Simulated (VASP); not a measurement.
# HfO2 (Fm-3m) in VASP: relaxation of cell and atoms with PBE+D3(BJ)

Aim: the relaxation of cell and atoms of HfO2 with PBE+D3(BJ).

All numbers are computed with VASP 6.6.1; they aren't measurements. Logs are shortened: lines on timing, memory, paths and dates and some standing lists are left out, and cuts for length are marked.

**1. The cell of the first run**

The structure is cubic, space group Fm-3m (No. 225). Conventional cell: a = 5.032 Å, b = 5.032 Å, c = 5.032 Å, α = 90.00°, β = 90.00°, γ = 90.00°. Within 2.9 Å of Hf (site symmetry m-3m) lie 8 O at 2.18 Å. O (site symmetry -43m) has 4 Hf at 2.18 Å and 6 O at 2.52 Å within 2.9 Å.

**2. Relaxation of cell and atoms, PBE+D3(BJ)**

File INCAR:

```
SYSTEM = HfO2
PREC = Accurate ; ENCUT = 600
EDIFF = 1E-7 ; ISMEAR = 0
SIGMA = 0.02 ; LREAL = .FALSE.
LASPH = .TRUE. ; NELM = 120
ALGO = Normal ; ISIF = 3
LWAVE = .FALSE. ; LCHARG = .FALSE.
GGA = PE ; IVDW = 12
IBRION = 2 ; NSW = 100
EDIFFG = -0.002 ; GGA_COMPAT = .FALSE.
NELMIN = 4
```

File KPOINTS:

```
regular mesh
0
G
  8 8 8
  0 0 0
```

File POSCAR:

```
HfO2
1.0
    0.0000000000      2.5160796100      2.5160796100
    2.5160796100      0.0000000000      2.5160796100
    2.5160796100      2.5160796100      0.0000000000
Hf O
1 2
Direct
    0.0000000000      0.0000000000      0.0000000000
    0.7500000000      0.7500000000      0.7500000000
    0.2500000000      0.2500000000      0.2500000000
```

Potentials or basis: VASP PAW PBE potentials, release 64 (Hf_pv, O).

Launch:

```console
$ cat potpaw_PBE.64/Hf_pv/POTCAR potpaw_PBE.64/O/POTCAR > POTCAR
$ mpirun -np 1 vasp_std > vasp.out
```

OUTCAR:

```text
SYSTEM = HfO2
   PREC = Accurate
   ENCUT = 600
   EDIFF = 1E-7
   ISMEAR = 0
   LREAL = .FALSE.
   LASPH = .TRUE.
   NELM = 120
   ISIF = 3
   GGA = PE
   IVDW = 12
   IBRION = 2
   NSW = 100
   EDIFFG = -0.002
   NELMIN = 4
 IVDW          = 12

 ion  position               nearest neighbor table
   1  0.000  0.000  0.000-   2 2.18   2 2.18   2 2.18   2 2.18   3 2.18   3 2.18   3 2.18   3 2.18

   2  0.750  0.750  0.750-   1 2.18   1 2.18   1 2.18   1 2.18
   3  0.250  0.250  0.250-   1 2.18   1 2.18   1 2.18   1 2.18

  LATTYP: Found a face centered cubic cell.
 ALAT       =     5.0321592200

  Lattice vectors:

 A1 = (   0.0000000000,   2.5160796100,   2.5160796100)
 A2 = (   2.5160796100,   0.0000000000,   2.5160796100)
 A3 = (   2.5160796100,   2.5160796100,   0.0000000000)

Analysis of symmetry for initial positions (statically):
=====================================================================
 Subroutine PRICEL returns:
 Original cell was already a primitive cell.

 Routine SETGRP: Setting up the symmetry group for a
 face centered cubic supercell.

 Subroutine GETGRP returns: Found 48 space group operations
 (whereof 48 operations were pure point group operations)
 out of a pool of 48 trial point group operations.

The static configuration has the point symmetry O_h .

Analysis of symmetry for dynamics (positions and initial velocities):
=====================================================================
 Subroutine PRICEL returns:
 Original cell was already a primitive cell.

 Routine SETGRP: Setting up the symmetry group for a
 face centered cubic supercell.

 Subroutine GETGRP returns: Found 48 space group operations
 (whereof 48 operations were pure point group operations)
 out of a pool of 48 trial point group operations.

The dynamic configuration has the point symmetry O_h .

 Subroutine INISYM returns: Found 48 space group operations
 (whereof 48 operations are pure point group operations),
 and found     1 'primitive' translations

----------------------------------------------------------------------------------------

                                     Primitive cell

  volume of cell :      31.8569

  direct lattice vectors                    reciprocal lattice vectors
     0.000000000  2.516079610  2.516079610    -0.198721852  0.198721852  0.198721852
     2.516079610  0.000000000  2.516079610     0.198721852 -0.198721852  0.198721852
     2.516079610  2.516079610  0.000000000     0.198721852  0.198721852 -0.198721852

  length of vectors
     3.558273908  3.558273908  3.558273908     0.344196344  0.344196344  0.344196344

  position of ions in fractional coordinates (direct lattice)
     0.000000000  0.000000000  0.000000000
     0.750000000  0.750000000  0.750000000
     0.250000000  0.250000000  0.250000000

  ion indices of the primitive-cell ions
   primitive index   ion index
                 1           1
                 2           2
                 3           3

----------------------------------------------------------------------------------------

 KPOINTS: regular mesh

Automatic generation of k-mesh.
 Grid dimensions read from file:
 generate k-points for:    8    8    8

 Generating k-lattice:

  Cartesian coordinates                     Fractional coordinates (reciprocal lattice)
    -0.024840232  0.024840232  0.024840232     0.125000000  0.000000000  0.000000000
     0.024840232 -0.024840232  0.024840232     0.000000000  0.125000000  0.000000000
     0.024840232  0.024840232 -0.024840232     0.000000000  0.000000000  0.125000000

  Length of vectors
     0.043024543  0.043024543  0.043024543

  Shift w.r.t. Gamma in fractional coordinates (k-lattice)
     0.000000000  0.000000000  0.000000000

 Subroutine IBZKPT returns following result:
 ===========================================

 Found     29 irreducible k-points:

 Following reciprocal coordinates:
            Coordinates               Weight
  0.000000  0.000000  0.000000      1.000000
  0.125000  0.000000  0.000000      8.000000
  0.250000  0.000000  0.000000      8.000000
  0.375000  0.000000  0.000000      8.000000
  0.500000  0.000000  0.000000      4.000000
  0.125000  0.125000  0.000000      6.000000
[... 16 lines left out ...]
  0.500000  0.250000  0.125000     48.000000
 -0.375000  0.250000  0.125000     24.000000
 [... further k-points ...]
   k-points           NKPTS =     29   k-points in BZ     NKDIM =     29   number of bands    NBANDS=     15
   number of dos      NEDOS =    301   number of ions     NIONS =      3
   total plane-waves  NPLWV =  21952
   dimension x,y,z NGX =    28 NGY =   28 NGZ =   28
   dimension x,y,z NGXF=    56 NGYF=   56 NGZF=   56
   ions per type =               1   2
   NGX,Y,Z   is equivalent  to a cutoff of  13.08, 13.08, 13.08 a.u.
   NGXF,Y,Z  is equivalent  to a cutoff of  26.16, 26.16, 26.16 a.u.
 SYSTEM =  HfO2
   PREC   = accura    normal or accurate (medium, high low for compatibility)
   ISTART =      0    job   : 0-new  1-cont  2-samecut
   ICHARG =      2    charge: 1-file 2-atom 10-const
   ISPIN  =      1    spin polarized calculation?
   LNONCOLLINEAR =      F non collinear calculations
   LSORBIT =      F    spin-orbit coupling
   LASPH  =      T    aspherical Exc in radial PAW
   ENCUT  =  600.0 eV  44.10 Ry    6.64 a.u.   7.11  7.11  7.11*2*pi/ulx,y,z
   NELM   =    120;   NELMIN=  4; NELMDL= -5     # of ELM steps
   EDIFF  = 0.1E-06   stopping-criterion for ELM
   LREAL  =      F    real-space projection
   EDIFFG = -.2E-02   stopping-criterion for IOM
   NSW    =    100    number of steps for IOM
   IBRION =      2    ionic relax: 0-MD 1-quasi-New 2-CG
   NFREE  =      1    steps in history (QN), initial steepest desc. (CG)
   ISIF   =      3    stress and relaxation
   ISYM   =      2    0-nonsym 1-usesym 2-fastsym
   POTIM  = 0.5000    time-step for ionic-motion
   TEBEG  =    0.0;   TEEND  =   0.0 temperature during run
   PSTRESS=    0.0 pullay stress
   NELECT =      22.0000    total number of electrons
   NUPDOWN=      -1.0000    fix difference up-down
   EMIN   =  10.00;   EMAX   =-10.00  energy-range for DOS
   EFERMI =   0.00;   METHOD = LEGACY
   ISMEAR =     0;   SIGMA  =   0.02  broadening in eV -4-tet -1-fermi 0-gaus
   EFERMI_NEDOS =   21; number of points for ismear=-14 and -15
   IALGO  =     38    algorithm
   IMIX   =      4    mixing-type and parameters
     AMIX     =   0.40;   BMIX     =  1.00
     AMIX_MAG =   1.60;   BMIX_MAG =  1.00
  volume/ion in A,a.u.               =      10.62        71.66
  Fermi-wavevector in a.u.,A,eV,Ry     =   1.447043  2.734514 28.489682  2.093933
  Thomas-Fermi vector in A             =   2.565043
   LORBIT       =      0    0 simple, 1 ext, 2 COOP (PROOUT), +10 PAW based schemes
   GGA     = PE    functional components
   LHFCALC =     F    Hartree Fock is set to
   AEXX    =    0.0000 exact exchange contribution
   IVDW    =    12    specifies the selected vdW correction
   LEPSILON=     F    determine dielectric tensor
   LRPA    =     F    only Hartree local field effects (RPA)
 conjugate gradient relaxation of ions
 non-spin polarized calculation
 Gauss-broadening in eV      SIGMA  =   0.02
  energy-cutoff  :      600.00
  volume of cell :       31.86
 maximum number of plane-waves:      1090
   NGX = 15   NGY = 15   NGZ = 15

--------------------------------------- Ionic step        1  -------------------------------------------

 number of electron      21.9999995 magnetization

 Free energy of the ion-electron system (eV)
  ---------------------------------------------------
  ext. energy  EPLUGINS =         0.00000000
  ---------------------------------------------------
  free energy    TOTEN  =       -30.23775381 eV

  energy without entropy =      -30.23775381  energy(sigma->0) =      -30.23775381

------------------------ aborting loop because EDIFF is reached ----------------------------------------

 Edisp (eV)   -0.73585

 E8    (eV) :    -0.3215

  FORCE on cell =-STRESS in cart. coord.  units (eV):
  Direction    XX          YY          ZZ          XY          YZ          ZX
  --------------------------------------------------------------------------------------
  -------------------------------------------------------------------------------------
  Total       0.43617     0.43617     0.43617    -0.00000     0.00000     0.00000
  in kB      21.93638    21.93638    21.93638    -0.00000     0.00000     0.00000
  external pressure =       21.94 kB  Pullay stress =        0.00 kB
[... 63 lines left out ...]
  energy  without entropy=      -30.9712268378  energy(sigma->0) =      -30.97122684

--------------------------------------- Ionic step        3  -------------------------------------------

 number of electron      21.9999993 magnetization

 Free energy of the ion-electron system (eV)
  ---------------------------------------------------
  ext. energy  EPLUGINS =         0.00000000
  ---------------------------------------------------
  free energy    TOTEN  =       -30.24591324 eV

  energy without entropy =      -30.24591324  energy(sigma->0) =      -30.24591324

 E-fermi :   4.5366     XC(G=0): -11.9145

 val. band max:        4.3997722637   @ k =   0.5000   0.5000   0.0000
 cond. band min:       8.2412095799   @ k =   0.5000   0.5000   0.0000
 fundamental gap:      3.8414373162
 Fermi energy:         4.5365553067

 k-point     1 :       0.0000    0.0000    0.0000
  band No.  band energies     occupation
      1     -25.2205      2.00000
      2     -25.2205      2.00000
      3     -25.2205      2.00000
      4     -14.4209      2.00000
      5     -11.3172      2.00000
      6      -1.0306      2.00000
      7      -1.0306      2.00000
      8      -1.0306      2.00000
      9       3.7861      2.00000
     10       3.7861      2.00000
     11       3.7861      2.00000
     12       8.3166      0.00000
     13       8.3166      0.00000
     14      10.3524      0.00000
     15      15.0030      0.00000
[... 397 lines left out ...]
 k-point    24 :      -0.3750    0.2500    0.1250
  band No.  band energies     occupation
      1     -25.6192      2.00000
      2     -25.4064      2.00000
      3     -25.3029      2.00000
      4     -12.7918      2.00000
      5     -12.2124      2.00000
      6      -0.4965      2.00000
      7      -0.1292      2.00000
      8       0.8311      2.00000
      9       2.1564      2.00000
     10       3.0283      2.00000
     11       3.1409      2.00000
     12       9.0559      0.00000
     13       9.4724      0.00000
     14      11.5305      0.00000
     15      12.6236      0.00000

 [... further k-points ...]

------------------------ aborting loop because EDIFF is reached ----------------------------------------

 Edisp (eV)   -0.72948

 E8    (eV) :    -0.3187

  FORCE on cell =-STRESS in cart. coord.  units (eV):
  Direction    XX          YY          ZZ          XY          YZ          ZX
  --------------------------------------------------------------------------------------
  -------------------------------------------------------------------------------------
  Total      -0.00002    -0.00002    -0.00002     0.00000    -0.00000     0.00000
  in kB      -0.00098    -0.00098    -0.00098     0.00000    -0.00000     0.00000
  external pressure =       -0.00 kB  Pullay stress =        0.00 kB
[... 18 lines left out ...]
  FREE ENERGIE OF THE ION-ELECTRON SYSTEM (eV)
  ---------------------------------------------------
  free  energy   TOTEN  =       -30.9753895356 eV

  energy  without entropy=      -30.9753895356  energy(sigma->0) =      -30.97538954

 reached required accuracy - stopping structural energy minimisation
```

It took 44 s on 1 thread of Intel Xeon (Emerald Rapids), shared host; peak memory 0.18 GiB.

What came out:

```
Free energy                           : -30.9754 eV
Relaxed volume                        : 10.71 Å³/atom
Relaxed cell                          : a = 3.568 Å, b = 3.568 Å, c = 3.568 Å, α = 60.00°, β = 60.00°, γ = 60.00°
Space group after relaxing (to 0.1 Å) : Fm-3m (No. 225)
Energy gained by relaxing             : 0.6 meV/atom
Ionic steps                           : 3
Pressure after relaxing               : 0.0 GPa
Band gap on the k mesh                : 3.84 eV
Dispersion energy per atom            : -0.243 eV
```

Step by step:
```tsv
step	energy change (eV)	largest force (eV/Å)	pressure (GPa)	volume (Å³)
1	0.0000	0.0000	2.19	31.86
2	0.0024	0.0000	-3.18	32.53
3	-0.0018	0.0000	0.00	32.12
```

Final structure:
```
Hf O
1.0
     0.00000    2.52301    2.52301
     2.52301    0.00000    2.52301
     2.52301    2.52301    0.00000
Hf O
1 2
Direct
  0.00000 0.00000 0.00000
  0.75000 0.75000 0.75000
  0.25000 0.25000 0.25000
```

Caveat: spin-orbit coupling is left out, which moves the levels of the heavy elements. A k mesh can miss the band edges.
